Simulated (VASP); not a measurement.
# Ni in VASP: notebook, part 2 of 2

VASP 6.6.1. The steps go on from the part before.

**5. Single point, PBE, collinear spin, ferromagnetic start (strain -0.030 along x and y, +0.000 along z)**

INCAR

```
PREC = Accurate
ENCUT = 520
EDIFF = 1E-6
ISMEAR = 0
SIGMA = 0.15
LREAL = F
LASPH = T
NELM = 150
ALGO = Normal
ISIF = 2
LWAVE = F
LCHARG = F
ISPIN = 2
MAGMOM = 0.81
LORBIT = 11
LMAXMIX = 4
GGA = PE
NBANDS = 15
```

KPOINTS

```
regular mesh
0
Gamma
  22 22 22
```

POSCAR

```
Ni
1.0
    0.0000000000      1.7149115000      1.7679500000
    1.7149115000      0.0000000000      1.7679500000
    1.7149115000      1.7149115000      0.0000000000
Ni
1
Direct
    0.0000000000      0.0000000000      0.0000000000
```

Potentials or basis: VASP PAW PBE potentials, release 64 (Ni).

Launch:

```bash
$ cat potpaw_PBE.64/Ni/POTCAR > POTCAR
$ mpirun -np 1 vasp_std > vasp.out
```

OUTCAR:

```text
PREC = Accurate
   ENCUT = 520
   EDIFF = 1E-6
   ISMEAR = 0
   LREAL = F
   LASPH = T
   NELM = 150
   ISIF = 2
   ISPIN = 2
   LORBIT = 11
   GGA = PE

 ion  position               nearest neighbor table
   1  0.000  0.000  0.000-

  LATTYP: Found a body centered tetragonal cell.
 ALAT       =     2.4252511016
 C/A-ratio  =     1.4579521262

  Lattice vectors:

 A1 = (  -1.7149115000,   0.0000000000,   1.7679500000)
 A2 = (   1.7149115000,   0.0000000000,   1.7679500000)
 A3 = (   0.0000000000,   1.7149115000,  -1.7679500000)

Analysis of symmetry for initial positions (statically):
=====================================================================
 Subroutine PRICEL returns:
 Original cell was already a primitive cell.

 Routine SETGRP: Setting up the symmetry group for a
 body centered tetragonal supercell.

 Subroutine GETGRP returns: Found 16 space group operations
 (whereof 16 operations were pure point group operations)
 out of a pool of 16 trial point group operations.

The static configuration has the point symmetry D_4h.

Analysis of symmetry for dynamics (positions and initial velocities):
=====================================================================
 Subroutine PRICEL returns:
 Original cell was already a primitive cell.

 Routine SETGRP: Setting up the symmetry group for a
 body centered tetragonal supercell.

 Subroutine GETGRP returns: Found 16 space group operations
 (whereof 16 operations were pure point group operations)
 out of a pool of 16 trial point group operations.

The dynamic configuration has the point symmetry D_4h.

Analysis of structural, dynamic, and magnetic symmetry:
=====================================================================
 Subroutine PRICEL returns:
 Original cell was already a primitive cell.

 Routine SETGRP: Setting up the symmetry group for a
 body centered tetragonal supercell.

 Subroutine GETGRP returns: Found 16 space group operations
 (whereof 16 operations were pure point group operations)
 out of a pool of 16 trial point group operations.

The overall configuration has the point symmetry D_4h.

[... 156 lines left out ...]
  band No.  band energies     occupation
      1       0.7015      1.00000
      2       7.3556      1.00000
      3       7.5558      1.00000
      4       7.5558      1.00000
      5       8.6219      1.00000
      6       8.8411      1.00000
      7      34.1579      0.00000
      8      38.0986      0.00000
      9      38.4918      0.00000
     10      38.4918      0.00000
     11      41.4029      0.00000
     12      41.4029      0.00000
     13      41.6075      0.00000
     14      44.2481      0.00000
[... 403 lines left out ...]
      4       8.8818      1.00000
      5       9.3680      1.00000
      6      10.1818      0.07167
      7      16.2703      0.00000
      8      31.7641      0.00000
      9      34.6058      0.00000
     10      35.7869      0.00000
     11      39.0526      0.00000
     12      39.2496      0.00000
     13      45.2862      0.00000
     14      55.3732      0.00000
     15      56.4213      0.00000

 [... further k-points ...]

 spin component 2

 k-point     1 :       0.0000    0.0000    0.0000
  band No.  band energies     occupation
      1       0.6720      1.00000
      2       8.0964      1.00000
      3       8.2951      1.00000
      4       8.2951      1.00000
      5       9.2074      1.00000
      6       9.4220      1.00000
      7      34.0063      0.00000
      8      38.0592      0.00000
      9      38.4813      0.00000
     10      38.4813      0.00000
     11      41.5015      0.00000
     12      41.5015      0.00000
     13      41.7302      0.00000
     14      44.1326      0.00000
[... 403 lines left out ...]
      4       9.1654      1.00000
      5      10.1128      0.20830
      6      10.6275      0.00000
      7      16.6719      0.00000
      8      31.7014      0.00000
      9      34.6398      0.00000
     10      35.8684      0.00000
     11      39.0941      0.00000
     12      39.2965      0.00000
     13      45.4177      0.00000
     14      56.4158      0.00000
     15      56.5074      0.00000

 [... further k-points ...]
[... 5 lines left out ...]
  --------------------------------------------------------------------------------------
  -------------------------------------------------------------------------------------
  Total        0.7579384      0.7579384      0.4766873      0.0000000     -0.0000000     -0.0000000
  in kB      116.7780153    116.7780153     73.4447555      0.0000000     -0.0000000     -0.0000000
  external PRESSURE =     102.3335953 kB  Pullay stress =       0.0000000 kB

 VOLUME and BASIS-vectors are now :
 -----------------------------------------------------------------------------
  energy-cutoff  :      520.00
  volume of cell :       10.40
      direct lattice vectors                 reciprocal lattice vectors
     0.000000000  1.714911500  1.767950000    -0.291560235  0.291560235  0.282813428
     1.714911500  0.000000000  1.767950000     0.291560235 -0.291560235  0.282813428
     1.714911500  1.714911500  0.000000000     0.291560235  0.291560235 -0.282813428

 POSITION                                       TOTAL-FORCE (eV/Angst)
 -----------------------------------------------------------------------------------
      0.00000      0.00000      0.00000         0.000000      0.000000      0.000000
 -----------------------------------------------------------------------------------
    total drift:                                0.000000     -0.000000      0.000000

  FREE ENERGIE OF THE ION-ELECTRON SYSTEM (eV)
  ---------------------------------------------------
  free  energy   TOTEN  =        -5.4621855956 eV

  energy  without entropy=       -5.4431864691  energy(sigma->0) =       -5.45268603

 total charge

# of ion       s       p       d       tot
------------------------------------------
    1        0.518   0.539   8.337   9.394

 magnetization (x)

# of ion       s       p       d       tot
------------------------------------------
    1       -0.006  -0.025   0.658   0.627
```

OSZICAR:

```text
N       E                     dE             d eps       ncg     rms          rms(c)
DAV:   1     0.331635910546E+02    0.33164E+02   -0.42124E+03 53107   0.871E+02
DAV:   2    -0.508019824106E+01   -0.38244E+02   -0.35527E+02 56431   0.164E+02
DAV:   3    -0.647939942210E+01   -0.13992E+01   -0.13859E+01 61331   0.308E+01
DAV:   4    -0.648731306681E+01   -0.79136E-02   -0.79123E-02 61834   0.221E+00
DAV:   5    -0.648739559785E+01   -0.82531E-04   -0.82530E-04 62744   0.203E-01    0.103E+01
DAV:   6    -0.575516193778E+01    0.73223E+00   -0.12481E+01 73069   0.393E+01    0.554E+00
DAV:   7    -0.548107040754E+01    0.27409E+00   -0.19938E+00 66217   0.141E+01    0.209E+00
DAV:   8    -0.546489452669E+01    0.16176E-01   -0.23978E-02 66210   0.109E+00    0.956E-01
DAV:   9    -0.546259980565E+01    0.22947E-02   -0.17240E-03 84133   0.253E-01    0.255E-01
DAV:  10    -0.546220225482E+01    0.39755E-03   -0.34701E-04 85285   0.101E-01    0.481E-02
DAV:  11    -0.546218491227E+01    0.17343E-04   -0.57379E-05 78697   0.537E-02    0.285E-02
DAV:  12    -0.546218559561E+01   -0.68333E-06   -0.96618E-07 48621   0.877E-03
   1 F= -.54621856E+01 E0= -.54526860E+01  d E =-.189991E-01  mag=     0.6191
```

stdout:

```text
POSCAR found type information on POSCAR Ni
 POSCAR found :  1 types and       1 ions
 scaLAPACK will be used
 LDA part: xc-table for (Slater+PW92), standard interpolation
 POSCAR, INCAR and KPOINTS ok, starting setup
 FFT: planning ... GRIDC
 FFT: planning ... GRID_SOFT
 FFT: planning ... GRID
 WAVECAR not read
 entering main loop
```

Run time: 5.1 min. Hardware: 1 thread of Oxide Virtual Turin-like, shared host; peak memory 0.25 GiB.

What came out:

* Free energy: -5.4622 eV
* Pressure: 10.2 GPa
* Net moment: 0.62 μB per cell
* Site moments: Ni +0.63 μB
* Valence electrons inside the program's atomic spheres: Ni 9.39

Caveat: the cell differs from its parent crystal (strain -0.030 along x and y, +0.000 along z); the cell stands under pressure.

**6. The runs side by side**

| cell | gap on the mesh (eV) | pressure (GPa) | moment (μB) |
| --- | --- | --- | --- |
| a = 2.425 Å, angles 60.0°, 1 atom | none | 18.1 | 0.61 |
| a = 2.575 Å, angles 60.0°, 1 atom | none | -15.6 | 0.65 |
| a = 2.444, b = 2.444, c = 2.425 Å, angles 60.3, 60.3, 59.5°, 1 atom | none | 14.0 | 0.62 |
| a = 2.463, b = 2.463, c = 2.425 Å, angles 60.5, 60.5, 59.0°, 1 atom | none | 10.2 | 0.62 |

Alike in all rows: task single point; level PBE; potentials or basis VASP PAW PBE potentials, release 64 (Ni); spin collinear, ferromagnetic start; k mesh 22 × 22 × 22; cutoff (eV) 520; smearing gaussian 0.15 eV.

Caveats: the cell stands under pressure (at least some runs); the cell stands under tension (at least some runs).

Total energies depend on the potentials used, so only differences within one code and one set of settings carry meaning.
